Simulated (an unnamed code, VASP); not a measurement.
## Two plane-wave programs on AlAs

```xyz
2
Lattice="0.0000 2.7726 2.7726 2.7726 0.0000 2.7726 2.7726 2.7726 0.0000" Properties=species:S:1:pos:R:3 pbc="T T T"
As    4.1589    4.1589    4.1589
Al    0.0000    0.0000    0.0000
```

Alike in both runs: task single point; functional BLYP; k mesh 8 × 8 × 8; occupations fermi-dirac, width 0.05 eV; no spin polarisation.

|  | VASP | unnamed code |
| --- | --- | --- |
| version | VASP 6.6.1 | unnamed code |
| potentials or method | VASP PAW PBE potentials, release 64 (As, Al) | unnamed-code PAW |
| plane-wave cutoff (eV) | 500 | 420 |
| valence electrons in the cell | 8 | 18 |

VASP gave:

- gap on the k mesh at the Fermi level (eV): 1.59
- least direct gap on the mesh (eV): 2.64
- pressure (GPa): 11.2

**Question.** What did the unnamed code give for the same quantities?

**Answer.** gap on the k mesh at the Fermi level (eV): 1.60; least direct gap on the mesh (eV): 2.60; pressure (GPa): 10.6.

VASP's potentials were made for PBE, not for BLYP. With one functional, cell and mesh, what is left measures potentials, basis and numerics. VASP's potentials hold 8 valence electrons a cell and the unnamed code's 18, so a difference there can come from the potentials and not from the codes.

Run times:

- unnamed code: 0.91 s of wall time on 2 threads of an Arm Neoverse V2, started by `dft run input.yaml --threads 2 --pin off --max-ram 5120MiB --backend cpu --events-out ev --progress --plain --runs-dir out`.

Each run was timed once on a shared host, so it is rough. A time includes anything else that the run computed. The unnamed code was a development build.
